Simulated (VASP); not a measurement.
Here is a VASP 6.6.1 calculation.

Contents of INCAR:

```
  PREC = Accurate
  ENCUT = 500
  EDIFF = 1E-6
  ISMEAR = -1
  SIGMA = 0.03
  LREAL = False
  LASPH = True
  NELM = 120
  ALGO = Normal
  ISIF = 2
  LWAVE = False
  LCHARG = True
  GGA = CA
  LELF = True
  LVHAR = True
  NBANDS = 14
  GGA_COMPAT = False
```

KPOINTS

```
regular mesh
0
Gamma
  12 12 12
```

The input POSCAR:

```
HfB
1.0
    0.0000000000      2.3100000000      2.3100000000
    2.3100000000      0.0000000000      2.3100000000
    2.3100000000      2.3100000000      0.0000000000
Hf B
1 1
Direct
    0.5000000000      0.5000000000      0.5000000000
    0.0000000000      0.0000000000      0.0000000000
```

Potentials or basis: VASP PAW LDA potentials, release 64 (Hf_pv, B).

Run with:

```console
$ cat potpaw_LDA.64/Hf_pv/POTCAR potpaw_LDA.64/B/POTCAR > POTCAR
$ mpirun -np 1 vasp_std > vasp.out
```

(1) Estimate the pressure.

(2) What does it give for the band gap on the k mesh?

## Answers

(1) 20.0 GPa.

(2) zero (an odd number of electrons rules out a gap without spin polarisation).

Caveat: the cell stands under pressure; spin-orbit coupling is left out, which moves the levels of the heavy elements; an odd number of electrons without spin polarisation forces a metal; a magnetic or distorted state may lie lower.

The LDA single point behind this (2 atoms in its input) took 23 s of wall time on one MPI rank of Intel Xeon 8481C. The host was shared with other jobs.
